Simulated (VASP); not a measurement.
# Cd4S3 in VASP: further runs

Cd4S3 is run at these levels: PBE; tasks: single point.

All numbers are computed with VASP 6.6.1; they aren't measurements. Logs are shortened: lines on timing, memory, paths and dates and some standing lists are left out, and cuts for length are marked.

## Step 1: The cell of the first run

The typed cell holds 7 atoms: a = 4.173 Å, b = 4.173 Å, c = 13.380 Å, α = 90.05°, β = 98.88°, γ = 120.00°.

## Step 2: Single point, PBE

INCAR reads:

```
SYSTEM = Cd4S3
PREC = Accurate
ENCUT = 500
EDIFF = 1E-6
ISMEAR = 0
SIGMA = 0.02
LREAL = .False.
LASPH = .True.
NELM = 120
ALGO = Normal
ISIF = 2
LWAVE = .False.
LCHARG = .True.
GGA = PE
LELF = .True.
LVHAR = .True.
NBANDS = 42
GGA_COMPAT = .False.
```

KPOINTS reads:

```
Automatic mesh
0
Gamma
  8 8 2
  0 0 0
```

POSCAR reads:

```
Cd4S3
1.0
    4.1722953900     -0.0004284677     -0.0612888670
   -2.0858519348      3.6139272228      0.0136347062
   -1.8715958668     -1.1429783117     13.1990354507
Cd S
4 3
Direct
    0.9308817699      0.9653717058      0.4486257330
    0.4236097505      0.2109248694      0.1847070076
    0.7698169233      0.3856159384      0.7092920091
    0.2813133472      0.1405811582      0.9744990387
    0.6422565017      0.3212497630      0.5162001546
    0.8035681734      0.9011230857      0.2552749512
    0.1485535341      0.0751334795      0.7778011061
```

Potentials or basis: VASP PAW PBE potentials, release 64 (Cd, S).

Command:

```bash
cat potpaw_PBE.64/Cd/POTCAR potpaw_PBE.64/S/POTCAR > POTCAR
mpirun -np 1 vasp_std > vasp.out
```

OUTCAR:

```text
SYSTEM = Cd4S3
   PREC = Accurate
   ENCUT = 500
   EDIFF = 1E-6
   ISMEAR = 0
   LREAL = .False.
   LASPH = .True.
   NELM = 120
   ISIF = 2
   GGA = PE

 ion  position               nearest neighbor table
   1  0.931  0.965  0.449-   6 2.55   5 2.57   5 2.57   5 2.57
   2  0.424  0.211  0.185-   6 2.58   6 2.58   6 2.58   4 2.77
   3  0.770  0.386  0.709-   5 2.54   7 2.57   7 2.57   7 2.57
   4  0.281  0.141  0.974-   7 2.59   2 2.77
   5  0.642  0.321  0.516-   3 2.54   1 2.57   1 2.57   1 2.57
   6  0.804  0.901  0.255-   1 2.55   2 2.58   2 2.58   2 2.58
   7  0.149  0.075  0.778-   3 2.57   3 2.57   3 2.57   4 2.59

  LATTYP: Found a triclinic cell.
 ALAT       =     4.1727455386
 B/A-ratio  =     0.9999893417
 C/A-ratio  =     3.3610816390
 COS(alpha) =     0.0007812202
 COS(beta)  =     0.2990494489
 COS(gamma) =     0.4999635096

  Lattice vectors:

 A1 = (  -4.1722953900,   0.0004284677,   0.0612888670)
 A2 = (  -2.0858519348,   3.6139272228,   0.0136347062)
 A3 = (  -4.3871429784,  -2.4700919757, -13.0900924229)

Analysis of symmetry for initial positions (statically):
=====================================================================
 Subroutine PRICEL returns:
 Original cell was already a primitive cell.

 Routine SETGRP: Setting up the symmetry group for a
 triclinic supercell.

 Subroutine GETGRP returns: Found  1 space group operations
 (whereof  1 operations were pure point group operations)
 out of a pool of  2 trial point group operations.

The static configuration has the point symmetry C_1 .

Analysis of symmetry for dynamics (positions and initial velocities):
=====================================================================
 Subroutine PRICEL returns:
 Original cell was already a primitive cell.

 Routine SETGRP: Setting up the symmetry group for a
 triclinic supercell.

 Subroutine GETGRP returns: Found  1 space group operations
 (whereof  1 operations were pure point group operations)
 out of a pool of  2 trial point group operations.

The dynamic configuration has the point symmetry C_1 .

 Subroutine INISYM returns: Found  1 space group operations
 (whereof  1 operations are pure point group operations),
 and found     1 'primitive' translations

----------------------------------------------------------------------------------------

                                     Primitive cell

  volume of cell :     198.5125

  direct lattice vectors                    reciprocal lattice vectors
     4.172295390 -0.000428468 -0.061288867     0.240367376  0.138559082  0.046082202
    -2.085851935  3.613927223  0.013634706     0.000381372  0.276836755  0.024026921
    -1.871595867 -1.142978312 13.199035451     0.001115736  0.000357416  0.075952272

  length of vectors
     4.172745539  4.172701064 13.379977853     0.281244847  0.277877720  0.075961307

  position of ions in fractional coordinates (direct lattice)
     0.930881770  0.965371706  0.448625733
     0.423609750  0.210924869  0.184707008
     0.769816923  0.385615938  0.709292009
     0.281313347  0.140581158  0.974499039
     0.642256502  0.321249763  0.516200155
     0.803568173  0.901123086  0.255274951
     0.148553534  0.075133480  0.777801106

  ion indices of the primitive-cell ions
   primitive index   ion index
                 1           1
                 2           2
                 3           3
                 4           4
                 5           5
                 6           6
                 7           7

----------------------------------------------------------------------------------------

 KPOINTS: Automatic mesh

Automatic generation of k-mesh.
 Grid dimensions read from file:
 generate k-points for:    8    8    2

 Generating k-lattice:

  Cartesian coordinates                     Fractional coordinates (reciprocal lattice)
     0.030045922  0.017319885  0.005760275     0.125000000 -0.000000000  0.000000000
     0.000047672  0.034604594  0.003003365     0.000000000  0.125000000  0.000000000
     0.000557868  0.000178708  0.037976136     0.000000000  0.000000000  0.500000000

  Length of vectors
     0.035155606  0.034734715  0.037980654

  Shift w.r.t. Gamma in fractional coordinates (k-lattice)
     0.000000000  0.000000000  0.000000000

 Subroutine IBZKPT returns following result:
 ===========================================

 Found     68 irreducible k-points:

 Following reciprocal coordinates:
            Coordinates               Weight
  0.000000  0.000000  0.000000      1.000000
  0.125000  0.000000  0.000000      2.000000
  0.250000  0.000000  0.000000      2.000000
  0.375000  0.000000  0.000000      2.000000
  0.500000  0.000000  0.000000      1.000000
  0.000000  0.125000  0.000000      2.000000
[... 16 lines left out ...]
  0.125000  0.375000 -0.000000      2.000000
  0.250000  0.375000 -0.000000      2.000000
 [... further k-points ...]
   k-points           NKPTS =     68   k-points in BZ     NKDIM =     68   number of bands    NBANDS=     42
   number of dos      NEDOS =    301   number of ions     NIONS =      7
   total plane-waves  NPLWV =  88200
   dimension x,y,z NGX =    30 NGY =   30 NGZ =   98
   dimension x,y,z NGXF=    60 NGYF=   60 NGZF=  196
   ions per type =               4   3
   NGX,Y,Z   is equivalent  to a cutoff of  11.95, 11.95, 12.18 a.u.
   NGXF,Y,Z  is equivalent  to a cutoff of  23.90, 23.90, 24.35 a.u.
 SYSTEM =  Cd4S3
   PREC   = accura    normal or accurate (medium, high low for compatibility)
   ISTART =      0    job   : 0-new  1-cont  2-samecut
   ICHARG =      2    charge: 1-file 2-atom 10-const
   ISPIN  =      1    spin polarized calculation?
   LNONCOLLINEAR =      F non collinear calculations
   LSORBIT =      F    spin-orbit coupling
   LASPH  =      T    aspherical Exc in radial PAW
   ENCUT  =  500.0 eV  36.75 Ry    6.06 a.u.   7.61  7.61 24.39*2*pi/ulx,y,z
   NELM   =    120;   NELMIN=  2; NELMDL= -5     # of ELM steps
   EDIFF  = 0.1E-05   stopping-criterion for ELM
   LREAL  =      F    real-space projection
   EDIFFG = 0.1E-04   stopping-criterion for IOM
   NSW    =      0    number of steps for IOM
   IBRION =     -1    ionic relax: 0-MD 1-quasi-New 2-CG
   NFREE  =      0    steps in history (QN), initial steepest desc. (CG)
   ISIF   =      2    stress and relaxation
   ISYM   =      2    0-nonsym 1-usesym 2-fastsym
   POTIM  = 0.5000    time-step for ionic-motion
   TEBEG  =    0.0;   TEEND  =   0.0 temperature during run
   PSTRESS=    0.0 pullay stress
   NELECT =      66.0000    total number of electrons
   NUPDOWN=      -1.0000    fix difference up-down
   EMIN   =  10.00;   EMAX   =-10.00  energy-range for DOS
   EFERMI =   0.00;   METHOD = LEGACY
   ISMEAR =     0;   SIGMA  =   0.02  broadening in eV -4-tet -1-fermi 0-gaus
   EFERMI_NEDOS =   21; number of points for ismear=-14 and -15
   IALGO  =     38    algorithm
   IMIX   =      4    mixing-type and parameters
     AMIX     =   0.40;   BMIX     =  1.00
     AMIX_MAG =   1.60;   BMIX_MAG =  1.00
  volume/ion in A,a.u.               =      28.36       191.38
  Fermi-wavevector in a.u.,A,eV,Ry     =   1.134123  2.143182 17.500290  1.286235
  Thomas-Fermi vector in A             =   2.270827
   LORBIT       =      0    0 simple, 1 ext, 2 COOP (PROOUT), +10 PAW based schemes
   GGA     = PE    functional components
   LHFCALC =     F    Hartree Fock is set to
   AEXX    =    0.0000 exact exchange contribution
   IVDW    =     0    specifies the selected vdW correction
   LEPSILON=     F    determine dielectric tensor
   LRPA    =     F    only Hartree local field effects (RPA)
 non-spin polarized calculation
 Gauss-broadening in eV      SIGMA  =   0.02
  energy-cutoff  :      500.00
  volume of cell :      198.51
 maximum number of plane-waves:      5070
   NGX = 15   NGY = 15   NGZ = 49

 number of electron      65.9999990 magnetization

 Free energy of the ion-electron system (eV)
  ---------------------------------------------------
  ext. energy  EPLUGINS =         0.00000000
  ---------------------------------------------------
  free energy    TOTEN  =       -18.66446682 eV

  energy without entropy =      -18.66446682  energy(sigma->0) =      -18.66446682

 E-fermi :   0.7844     XC(G=0):  -8.6475

 val. band max:        0.6914032927   @ k =   0.3750   0.2500   0.5000
 cond. band min:       1.4875537634   @ k =   0.0000   0.0000   0.5000
 fundamental gap:      0.7961504706
 Fermi energy:         0.7844494600

 k-point     1 :       0.0000    0.0000    0.0000
  band No.  band energies     occupation
      1     -11.6952      2.00000
      2     -11.4993      2.00000
      3     -11.2809      2.00000
      4      -7.3732      2.00000
      5      -7.2419      2.00000
      6      -7.2416      2.00000
[... 34 lines left out ...]
     41       7.2693      0.00000
     42       7.2762      0.00000

 k-point     2 :       0.1250    0.0000    0.0000
  band No.  band energies     occupation
      1     -11.6502      2.00000
      2     -11.4648      2.00000
      3     -11.2498      2.00000
      4      -7.3646      2.00000
      5      -7.2194      2.00000
      6      -7.2150      2.00000
[... 34 lines left out ...]
     41       6.9822      0.00000
     42       7.4104      0.00000

 k-point     3 :       0.2500    0.0000    0.0000
  band No.  band energies     occupation
      1     -11.5399      2.00000
      2     -11.3823      2.00000
      3     -11.1747      2.00000
      4      -7.3482      2.00000
      5      -7.1714      2.00000
      6      -7.1556      2.00000
[... 897 lines left out ...]
      4      -7.3248      2.00000
      5      -7.1374      2.00000
      6      -7.0987      2.00000
[... 34 lines left out ...]
     41       6.2542      0.00000
     42       6.9901      0.00000

 k-point    24 :       0.2500    0.3750   -0.0000
  band No.  band energies     occupation
      1     -11.3469      2.00000
      2     -11.2492      2.00000
      3     -11.0485      2.00000
      4      -7.3149      2.00000
      5      -7.1512      2.00000
      6      -7.0746      2.00000
[... 34 lines left out ...]
     41       6.6694      0.00000
     42       6.9704      0.00000

 [... further k-points ...]

------------------------ aborting loop because EDIFF is reached ----------------------------------------

  FORCE on cell =-STRESS in cart. coord.  units (eV):
  Direction    XX          YY          ZZ          XY          YZ          ZX
  --------------------------------------------------------------------------------------
  -------------------------------------------------------------------------------------
  Total        0.2789260      0.2771624      0.3716200      0.0028528     -0.0011638     -0.0029078
  in kB        2.2511875      2.2369536      2.9993124      0.0230248     -0.0093932     -0.0234682
  external PRESSURE =       2.4958178 kB  Pullay stress =       0.0000000 kB

 VOLUME and BASIS-vectors are now :
 -----------------------------------------------------------------------------
  energy-cutoff  :      500.00
  volume of cell :      198.51
      direct lattice vectors                 reciprocal lattice vectors
     4.172295390 -0.000428468 -0.061288867     0.240367376  0.138559082  0.046082202
    -2.085851935  3.613927223  0.013634706     0.000381372  0.276836755  0.024026921
    -1.871595867 -1.142978312 13.199035451     0.001115736  0.000357416  0.075952272

 POSITION                                       TOTAL-FORCE (eV/Angst)
 -----------------------------------------------------------------------------------
      1.03065      2.97561      5.87754         0.000128      0.000045     -0.000910
      0.98177      0.55097      2.41487        -0.000251      0.000027     -0.007759
      1.08006      0.58255      9.32005         0.001191      0.000668      0.001849
     -0.94338     -0.60590     12.84712         0.001931      0.000697      0.009012
      1.04349      0.57069      6.77836        -0.000101     -0.000176     -0.001333
      0.99534      2.96448      3.33242        -0.001386     -0.000581     -0.003448
     -0.99264     -0.61755     10.25814        -0.001512     -0.000680      0.002589
 -----------------------------------------------------------------------------------
    total drift:                                0.000101      0.000265      0.000024

  FREE ENERGIE OF THE ION-ELECTRON SYSTEM (eV)
  ---------------------------------------------------
  free  energy   TOTEN  =       -18.6644668241 eV

  energy  without entropy=      -18.6644668241  energy(sigma->0) =      -18.66446682
```

It took 21 min on 1 thread of Intel Xeon 8259CL, shared host; peak memory 0.5 GiB.

What came out:

```yaml
Free_energy: -18.6645 eV
Pressure: 0.2 GPa
Largest_force: 0.009 eV/Å
Band_gap_on_the_k_mesh: 0.80 eV (least direct gap 0.94 eV)
```

Forces on the atoms (eV/Å):
```
Cd   0.000  0.000 -0.001
Cd   0.000  0.000 -0.008
Cd   0.001  0.001  0.002
Cd   0.002  0.001  0.009
S    0.000  0.000 -0.001
S   -0.001 -0.001 -0.003
S   -0.002 -0.001  0.003
```

A k mesh can miss the band edges.

## Step 3: Single point, PBE

This run uses another cell than the first one, of 26.21 Å³/atom.

INCAR reads:

```
PREC = Accurate
ENCUT = 500
EDIFF = 1E-6
ISMEAR = 0
SIGMA = 0.1
LREAL = F
LASPH = T
NELM = 120
ALGO = Normal
ISIF = 2
LWAVE = F
LCHARG = F
GGA = PE
NBANDS = 42
GGA_COMPAT = F
```

KPOINTS reads:

```
regular mesh
0
Gamma
  3 3 3
```

POSCAR reads:

```
Cd4S3
1.0
    3.9214994754      2.2640787778      3.4445488160
   -3.9214994754      2.2640787778      3.4445488160
    0.0000000000     -4.5281575555      3.4445488160
Cd S
4 3
Direct
    0.7787576129      0.7787576129      0.1623279037
    0.7787576129      0.1623279037      0.7787576129
    0.1623279037      0.7787576129      0.7787576129
    0.3181637304      0.3181637304      0.3181637304
    0.4997019675      0.9614411541      0.4997019675
    0.9614411541      0.4997019675      0.4997019675
    0.4997019675      0.4997019675      0.9614411541
```

Potentials or basis: VASP PAW PBE potentials, release 64 (Cd, S).

Command:

```bash
cat potpaw_PBE.64/Cd/POTCAR potpaw_PBE.64/S/POTCAR > POTCAR
mpirun -np 1 vasp_std > vasp.out
```

Run time: 43 s. Hardware: 1 thread of Intel Xeon 8481C, shared host; peak memory 0.26 GiB.

It converged, with:

- Free energy: -18.2453 eV
- Pressure: 0.3 GPa
- Largest force: 0.036 eV/Å
- Band gap on the k mesh: 1.76 eV (least direct gap 1.94 eV)

Forces in eV/Å, atoms in the order of the input:
```
Cd   0.000 -0.015  0.000
Cd  -0.013  0.008  0.000
Cd   0.013  0.008  0.000
Cd   0.000  0.000  0.020
S    0.031 -0.018 -0.006
S   -0.031 -0.018 -0.006
S    0.000  0.036 -0.006
```

Stress tensor (GPa, compression positive):
```
0.36 0.00 0.00
0.00 0.36 0.00
0.00 0.00 0.13
```

Levels at points of the mesh, in eV from the valence-band top:
```tsv
k point	band 30	band 31	band 32	band 33	band 34	band 35	band 36	band 37
(0.00, 0.00, 0.00)	-1.33	-0.80	-0.66	-0.66	2.36	2.92	2.92	3.93
```

(Part 1 of 2 ends here.)
